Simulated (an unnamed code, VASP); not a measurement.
## Two plane-wave programs on PdSeO

```
Pd O Se
1.0
     3.37910    0.00000    0.00000
    -1.68955    2.92639    0.00000
     0.00000    0.00000   29.35268
Pd O Se
1 1 1
Direct
  0.00000 0.00000 0.31164
  0.33333 0.66667 0.34342
  0.66667 0.33333 0.26478
```

Alike in both runs: task single point; functional HSE06; k mesh 6 × 6 × 1; no spin polarisation.

```csv
,VASP,unnamed code
version,VASP 6.6.1,unnamed code
potentials or method,"VASP PAW PBE potentials, release 64 (Pd, O, Se)","plane waves, PAW"
plane-wave cutoff (eV),520,420
occupations,"gaussian, width 0.01 eV",fixed
valence electrons in the cell,22,40
```

```csv
,VASP,unnamed code,unnamed code less VASP
gap on the k mesh at the Fermi level (eV),1.24,1.26,+0.012
rms of the force components (eV/Å),0.158,0.166,+0.0079
```

Atom by atom the forces differ by 0.008 eV/Å (rms over components). VASP's potentials hold 22 valence electrons a cell and the unnamed code's 40, so a difference there can come from the potentials and not from the codes. The unnamed code's warnings: stress exchange threshold loose, stress scf threshold loose.

Cost of the runs:

|  | VASP | unnamed code |
| --- | --- | --- |
| wall time | not given | 197 s |
| run on | 1 core | 4 threads |
| processor | Intel Xeon 8481C | Arm Neoverse N1 |
| launch command | `mpirun -np 1 vasp_std > vasp.out` | `dft run input.yaml --threads 4 --pin off --max-ram 5529MiB --backend cpu --events-out ev --progress --plain --runs-dir out` |

Each run was timed once on a host shared with other jobs, which can slow it. A run may also have computed things that aren't shown. The unnamed code was a development build. These times show the scale of the cost.
